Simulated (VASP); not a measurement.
Runs of VASP 6.6.1 on Co. The structure is that of space group P6_3/mmc (No. 194), or close to it. The cells are those of the table. 

```tsv
cell	gap on the mesh (eV)	pressure (GPa)	moment (μB)
a = 2.448, b = 2.448, c = 8.016 Å, angles 90.0, 90.0, 120.0°, 4 atoms	none	9.5	6.26
a = 2.403, b = 2.403, c = 7.867 Å, angles 90.0, 90.0, 120.0°, 4 atoms	none	(b)	(a)
a = 2.514, b = 2.514, c = 8.230 Å, angles 90.0, 90.0, 120.0°, 4 atoms	none	-7.4	6.46
a = 2.492, b = 2.492, c = 8.159 Å, angles 90.0, 90.0, 120.0°, 4 atoms	none	-2.7	6.38
a = 2.426, b = 2.426, c = 7.942 Å, angles 90.0, 90.0, 120.0°, 4 atoms	none	17.2	6.21
a = 2.471, b = 2.471, c = 8.088 Å, angles 90.0, 90.0, 120.0°, 4 atoms	none	(d)	6.31
a = 2.535, b = 2.535, c = 8.298 Å, angles 90.0, 90.0, 120.0°, 4 atoms	none	(c)	6.56
```

Alike in all rows: task single point; level PBE; potentials or basis VASP PAW PBE potentials, release 64 (Co); spin collinear, ferromagnetic start; k mesh 11 × 11 × 3; cutoff (eV) 520; smearing fermi-dirac 0.1 eV.

Problem. Estimate the missing entries.

Solution. (a) 6.16; (b) 26.2; (c) -11.5; (d) 2.9.

Caveats: the cell stands under pressure (at least some runs); the cell stands under tension (at least some runs).

A gap of «none» marks levels without a gap at the run's occupations.

Cost: 7 timed runs behind this (PBE single point; inputs of 4 atoms) needed 42 to 49 s of wall time each (median 47 s), on one MPI rank of Intel Xeon 6975P-C (Granite Rapids). Launch command: `mpirun -np 1 vasp_std > vasp.out`. The hosts were shared with other jobs.
